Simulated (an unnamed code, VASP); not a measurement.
# One calculation of Ti2BiO3, two programs

```
Ti Bi O
1.0
     3.11442    0.00000    0.00000
    -1.55721    2.69717    0.00000
     0.00000    0.00000   12.14123
Ti Bi O
2 1 3
Direct
  0.66667 0.33333 0.10388
  0.33333 0.66667 0.89612
  0.00000 0.00000 0.50000
  0.00000 0.00000 0.00000
  0.66667 0.33333 0.82681
  0.33333 0.66667 0.17319
```

Change from the starting cell: species swapped into the Ba2ClF3 type (P-3m1, No. 164).

Alike in both runs: functional PBE; k mesh 12 × 12 × 4; occupations gaussian, width 0.1 eV; no spin polarisation.

The unnamed code relaxed the structure, and its values are those at the end. VASP's run is a single point on that final structure, the one shown.

|  | VASP | unnamed code |
| --- | --- | --- |
| version | VASP 6.6.1 | unnamed code |
| potentials or method | VASP PAW PBE potentials, release 64 (Ti_sv, Bi_d, O) | scalar-relativistic, plane waves, PAW |
| plane-wave cutoff (eV) | 520 | 420 |
| valence electrons in the cell | 57 | 57 |

```csv
,VASP,unnamed code,unnamed code less VASP
gap on the k mesh at the Fermi level (eV),none,none,-
pressure (GPa),0.3,0.0,-0.29
rms of the force components (eV/Å),0.018,0.000,-0.0175
```

A gap of «none» marks a metal or a gap that the smearing closes.

Neither program's run includes spin-orbit coupling.

How long it took:

- unnamed code: 86 s of wall time on 1 thread of an Intel Xeon 6975P-C (Granite Rapids), started by `dft run input.yaml --threads 1 --pin off --max-ram 2560MiB --backend cpu --events-out ev --progress --plain --runs-dir out`.

Each time is that of a single run on a host shared with other jobs, which can slow it. The unnamed code's time covers its whole relaxation, of 13 steps. The unnamed code was a development build. These times show the scale of the cost.
